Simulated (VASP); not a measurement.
A run of VASP 6.6.1:

File INCAR:

```
SYSTEM = Tc3Mo
PREC = Accurate ; ENCUT = 500
EDIFF = 1E-6 ; ISMEAR = 1
SIGMA = 0.1 ; LREAL = .False.
LASPH = .True. ; NELM = 120
ALGO = Normal ; ISIF = 2
LWAVE = .False. ; LCHARG = .False.
GGA = PS ; NBANDS = 34
GGA_COMPAT = .False.
```

The input KPOINTS:

```
regular mesh
0
Gamma
  6 6 6
  0 0 0
```

POSCAR

```
Tc3Mo
1.0
    4.0036022015      0.0000000000      0.0000000000
    0.0000000000      4.0036022015      0.0000000000
    0.0000000000      0.0000000000      4.0036022015
Tc Mo
3 1
Direct
    0.0000000000      0.5000000000      0.5000000000
    0.5000000000      0.0000000000      0.5000000000
    0.5000000000      0.5000000000      0.0000000000
    0.0000000000      0.0000000000      0.0000000000
```

Potentials or basis: VASP PAW PBE potentials, release 64 (Tc_pv, Mo_sv).

The run is started by

```console
$ cat potpaw_PBE.64/Tc_pv/POTCAR potpaw_PBE.64/Mo_sv/POTCAR > POTCAR
$ mpirun -np 1 vasp_std > vasp.out
```

Hardware: 1 thread of Intel Xeon 8481C, with other jobs on the host.

Task: Estimate the wall time of this run.

Result: Run time: 36 s on 1 thread of Intel Xeon 8481C, on a shared host, peak memory 0.18 GiB. Counts: scf iterations 13, k points 20.
